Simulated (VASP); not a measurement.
# PtSe2 (P-3m1) in VASP: notebook, part 2 of 2

VASP 6.6.1. Earlier steps stand in the parts before.

## (3) Single point, PBEsol

This run uses another cell than the first one, of 19.86 Å³/atom.

INCAR

```
PREC = Accurate
ENCUT = 500
EDIFF = 1E-6
ISMEAR = 0
SIGMA = 0.1
LREAL = F
LASPH = T
NELM = 120
ALGO = Normal
ISIF = 2
LWAVE = F
LCHARG = F
GGA = PS
NBANDS = 18
GGA_COMPAT = F
```

KPOINTS

```
Automatic mesh
0
Gamma
  15 15 10
```

POSCAR

```
PtSe2
1.0
    3.7602490958     -0.0000000029      0.0000000000
   -1.8801245454      3.2564712430      0.0000000000
    0.0000000000      0.0000000000      4.8653313884
Pt Se
1 2
Direct
    0.0000000000      0.0000000000      0.0000000000
    0.6666666667      0.3333333333      0.7393682120
    0.3333333333      0.6666666667      0.2606317880
```

Potentials or basis: VASP PAW PBE potentials, release 64 (Pt, Se).

Command:

```console
$ cat potpaw_PBE.64/Pt/POTCAR potpaw_PBE.64/Se/POTCAR > POTCAR
$ mpirun -np 1 vasp_std > vasp.out
```

OUTCAR:

```text
PREC = Accurate
   ENCUT = 500
   EDIFF = 1E-6
   ISMEAR = 0
   LREAL = F
   LASPH = T
   NELM = 120
   ISIF = 2
   GGA = PS

 ion  position               nearest neighbor table
   1  0.000  0.000  0.000-   2 2.51   3 2.51   2 2.51   3 2.51   2 2.51   3 2.51
   2  0.667  0.333  0.739-   1 2.51   1 2.51   1 2.51
   3  0.333  0.667  0.261-   1 2.51   1 2.51   1 2.51

  LATTYP: Found a hexagonal cell.
 ALAT       =     3.7602490958
 C/A-ratio  =     1.2938853955

  Lattice vectors:

 A1 = (   3.7602490958,  -0.0000000029,   0.0000000000)
 A2 = (  -1.8801245454,   3.2564712430,   0.0000000000)
 A3 = (   0.0000000000,   0.0000000000,   4.8653313884)

Analysis of symmetry for initial positions (statically):
=====================================================================
 Subroutine PRICEL returns:
 Original cell was already a primitive cell.

 Routine SETGRP: Setting up the symmetry group for a
 hexagonal supercell.

 Subroutine GETGRP returns: Found 12 space group operations
 (whereof 12 operations were pure point group operations)
 out of a pool of 24 trial point group operations.

The static configuration has the point symmetry D_3d.

Analysis of symmetry for dynamics (positions and initial velocities):
=====================================================================
 Subroutine PRICEL returns:
 Original cell was already a primitive cell.

 Routine SETGRP: Setting up the symmetry group for a
 hexagonal supercell.

 Subroutine GETGRP returns: Found 12 space group operations
 (whereof 12 operations were pure point group operations)
 out of a pool of 24 trial point group operations.

The dynamic configuration has the point symmetry D_3d.

 Subroutine INISYM returns: Found 12 space group operations
 (whereof 12 operations are pure point group operations),
 and found     1 'primitive' translations

----------------------------------------------------------------------------------------

                                     Primitive cell

  volume of cell :      59.5767

  direct lattice vectors                    reciprocal lattice vectors
     3.760249096 -0.000000003  0.000000000     0.265939829  0.153540431  0.000000000
    -1.880124545  3.256471243  0.000000000     0.000000000  0.307080863  0.000000000
     0.000000000  0.000000000  4.865331388     0.000000000  0.000000000  0.205535845

  length of vectors
     3.760249096  3.760249096  4.865331388     0.307080863  0.307080863  0.205535845

  position of ions in fractional coordinates (direct lattice)
     0.000000000  0.000000000  0.000000000
     0.666666667  0.333333333  0.739368212
     0.333333333  0.666666667  0.260631788

  ion indices of the primitive-cell ions
   primitive index   ion index
                 1           1
                 2           2
                 3           3

----------------------------------------------------------------------------------------

 KPOINTS: Automatic mesh

Automatic generation of k-mesh.
 Grid dimensions read from file:
 generate k-points for:   15   15   10

 Generating k-lattice:

  Cartesian coordinates                     Fractional coordinates (reciprocal lattice)
     0.017729322  0.010236029  0.000000000     0.066666667  0.000000000  0.000000000
     0.000000000  0.020472058  0.000000000     0.000000000  0.066666667  0.000000000
     0.000000000  0.000000000  0.020553585     0.000000000  0.000000000  0.100000000

  Length of vectors
     0.020472058  0.020472058  0.020553585

  Shift w.r.t. Gamma in fractional coordinates (k-lattice)
     0.000000000  0.000000000  0.000000000

 Subroutine IBZKPT returns following result:
 ===========================================

 Found    238 irreducible k-points:

 Following reciprocal coordinates:
            Coordinates               Weight
  0.000000  0.000000  0.000000      1.000000
  0.066667  0.000000  0.000000      6.000000
  0.133333  0.000000  0.000000      6.000000
  0.200000  0.000000  0.000000      6.000000
  0.266667  0.000000  0.000000      6.000000
  0.333333  0.000000  0.000000      6.000000
[... 16 lines left out ...]
  0.333333  0.200000  0.000000     12.000000
  0.400000  0.200000  0.000000      6.000000
 [... further k-points ...]
   k-points           NKPTS =    238   k-points in BZ     NKDIM =    238   number of bands    NBANDS=     18
   number of dos      NEDOS =    301   number of ions     NIONS =      3
   total plane-waves  NPLWV =  28224
   dimension x,y,z NGX =    28 NGY =   28 NGZ =   36
   dimension x,y,z NGXF=    56 NGYF=   56 NGZF=   72
   ions per type =               1   2
   NGX,Y,Z   is equivalent  to a cutoff of  12.38, 12.38, 12.30 a.u.
   NGXF,Y,Z  is equivalent  to a cutoff of  24.76, 24.76, 24.60 a.u.
 SYSTEM =  unknown system
   PREC   = accura    normal or accurate (medium, high low for compatibility)
   ISTART =      0    job   : 0-new  1-cont  2-samecut
   ICHARG =      2    charge: 1-file 2-atom 10-const
   ISPIN  =      1    spin polarized calculation?
   LNONCOLLINEAR =      F non collinear calculations
   LSORBIT =      F    spin-orbit coupling
   LASPH  =      T    aspherical Exc in radial PAW
   ENCUT  =  500.0 eV  36.75 Ry    6.06 a.u.   6.86  6.86  8.87*2*pi/ulx,y,z
   NELM   =    120;   NELMIN=  2; NELMDL= -5     # of ELM steps
   EDIFF  = 0.1E-05   stopping-criterion for ELM
   LREAL  =      F    real-space projection
   EDIFFG = 0.1E-04   stopping-criterion for IOM
   NSW    =      0    number of steps for IOM
   IBRION =     -1    ionic relax: 0-MD 1-quasi-New 2-CG
   NFREE  =      0    steps in history (QN), initial steepest desc. (CG)
   ISIF   =      2    stress and relaxation
   ISYM   =      2    0-nonsym 1-usesym 2-fastsym
   POTIM  = 0.5000    time-step for ionic-motion
   TEBEG  =    0.0;   TEEND  =   0.0 temperature during run
   PSTRESS=    0.0 pullay stress
   NELECT =      22.0000    total number of electrons
   NUPDOWN=      -1.0000    fix difference up-down
   EMIN   =  10.00;   EMAX   =-10.00  energy-range for DOS
   EFERMI =   0.00;   METHOD = LEGACY
   ISMEAR =     0;   SIGMA  =   0.10  broadening in eV -4-tet -1-fermi 0-gaus
   EFERMI_NEDOS =   21; number of points for ismear=-14 and -15
   IALGO  =     38    algorithm
   IMIX   =      4    mixing-type and parameters
     AMIX     =   0.40;   BMIX     =  1.00
     AMIX_MAG =   1.60;   BMIX_MAG =  1.00
  volume/ion in A,a.u.               =      19.86       134.01
  Fermi-wavevector in a.u.,A,eV,Ry     =   1.174511  2.219503 18.768901  1.379475
  Thomas-Fermi vector in A             =   2.310907
   LORBIT       =      0    0 simple, 1 ext, 2 COOP (PROOUT), +10 PAW based schemes
   GGA     = PS    functional components
   LHFCALC =     F    Hartree Fock is set to
   AEXX    =    0.0000 exact exchange contribution
   IVDW    =     0    specifies the selected vdW correction
   LEPSILON=     F    determine dielectric tensor
   LRPA    =     F    only Hartree local field effects (RPA)
 non-spin polarized calculation
 Gauss-broadening in eV      SIGMA  =   0.10
  energy-cutoff  :      500.00
  volume of cell :       59.58
 maximum number of plane-waves:      1536
   NGX = 13   NGY = 13   NGZ = 17

 number of electron      21.9999997 magnetization

 Free energy of the ion-electron system (eV)
  ---------------------------------------------------
  ext. energy  EPLUGINS =         0.00000000
  ---------------------------------------------------
  free energy    TOTEN  =       -15.90740861 eV

  energy without entropy =      -15.90346173  energy(sigma->0) =      -15.90543517

 E-fermi :   6.5550     XC(G=0): -10.9573

 val. band max:        6.5408368513   @ k =  -0.0667   0.3333   0.3000
 cond. band min:       6.5560568080   @ k =  -0.0000   0.0667   0.2000
 fundamental gap:      0.0152199567
 Fermi energy:         6.5550304029

 k-point     1 :       0.0000    0.0000    0.0000
  band No.  band energies     occupation
      1      -9.1548      2.00000
      2      -6.0815      2.00000
      3      -0.6189      2.00000
      4       0.2125      2.00000
      5       0.2125      2.00000
      6       2.6978      2.00000
[... 10 lines left out ...]
     17      13.7597      0.00000
     18      18.2127      0.00000
[... 463 lines left out ...]
 k-point    24 :       0.4000    0.2000    0.0000
  band No.  band energies     occupation
      1      -7.2486      2.00000
      2      -7.0468      2.00000
      3      -0.4878      2.00000
      4       0.6177      2.00000
      5       1.0673      2.00000
      6       1.6651      2.00000
[... 10 lines left out ...]
     17      15.5636      0.00000
     18      16.7819      0.00000

 [... further k-points ...]

------------------------ aborting loop because EDIFF is reached ----------------------------------------

  FORCE on cell =-STRESS in cart. coord.  units (eV):
  Direction    XX          YY          ZZ          XY          YZ          ZX
  --------------------------------------------------------------------------------------
  -------------------------------------------------------------------------------------
  Total        0.0346756      0.0346756      0.0176439     -0.0000000      0.0000000      0.0000000
  in kB        0.9325214      0.9325214      0.4744910     -0.0000000      0.0000000      0.0000000
  external PRESSURE =       0.7798446 kB  Pullay stress =       0.0000000 kB

 VOLUME and BASIS-vectors are now :
 -----------------------------------------------------------------------------
  energy-cutoff  :      500.00
  volume of cell :       59.58
      direct lattice vectors                 reciprocal lattice vectors
     3.760249096 -0.000000003  0.000000000     0.265939829  0.153540431  0.000000000
    -1.880124545  3.256471243  0.000000000     0.000000000  0.307080863  0.000000000
     0.000000000  0.000000000  4.865331388     0.000000000  0.000000000  0.205535845

 POSITION                                       TOTAL-FORCE (eV/Angst)
 -----------------------------------------------------------------------------------
      0.00000      0.00000      0.00000        -0.000000      0.000000      0.000000
      1.88012      1.08549      3.59727        -0.000000      0.000000     -0.013784
      0.00000      2.17098      1.26806         0.000000      0.000000      0.013784
 -----------------------------------------------------------------------------------
    total drift:                                0.000000     -0.000000      0.000000

  FREE ENERGIE OF THE ION-ELECTRON SYSTEM (eV)
  ---------------------------------------------------
  free  energy   TOTEN  =       -15.9074086089 eV

  energy  without entropy=      -15.9034617289  energy(sigma->0) =      -15.90543517
```

OSZICAR:

```text
N       E                     dE             d eps       ncg     rms          rms(c)
DAV:   1     0.104341608643E+03    0.10434E+03   -0.98500E+03  8696   0.104E+03
DAV:   2    -0.118619338172E+02   -0.11620E+03   -0.11237E+03 10570   0.208E+02
DAV:   3    -0.167015102387E+02   -0.48396E+01   -0.48004E+01 10344   0.420E+01
DAV:   4    -0.167377162559E+02   -0.36206E-01   -0.36158E-01 10668   0.394E+00
DAV:   5    -0.167380600508E+02   -0.34379E-03   -0.34379E-03 10342   0.377E-01    0.127E+01
DAV:   6    -0.161614956191E+02    0.57656E+00   -0.44953E+00  8848   0.188E+01    0.779E+00
DAV:   7    -0.159340191743E+02    0.22748E+00   -0.84460E-01  8762   0.901E+00    0.383E+00
DAV:   8    -0.159101365197E+02    0.23883E-01   -0.56649E-02  9376   0.160E+00    0.818E-01
DAV:   9    -0.159073890621E+02    0.27475E-02   -0.65543E-03  9392   0.753E-01    0.199E-01
DAV:  10    -0.159074127241E+02   -0.23662E-04   -0.10538E-03  9536   0.199E-01    0.359E-02
DAV:  11    -0.159074088662E+02    0.38578E-05   -0.48329E-05 10872   0.589E-02    0.222E-02
DAV:  12    -0.159074086089E+02    0.25734E-06   -0.36825E-06  9534   0.134E-02
   1 F= -.15907409E+02 E0= -.15905435E+02  d E =-.394688E-02
```

Run time: 2.9 min. Hardware: 1 thread of Intel Xeon 8481C, shared host; peak memory 0.36 GiB.

Results:

| Quantity | Value |
| --- | --- |
| Free energy | -15.9074 eV |
| Pressure | 0.1 GPa |
| Largest force | 0.014 eV/Å |
| Band gap on the k mesh | zero (bands 11 and 12 overlap by 0.82 eV) |

Forces on the atoms (eV/Å):
```
Pt   0.000  0.000  0.000
Se   0.000  0.000 -0.014
Se   0.000  0.000  0.014
```

Caveat: the PAW data sets were made with another functional, which shifts forces and pressure a little; spin-orbit coupling is left out, which moves the levels of the heavy elements.
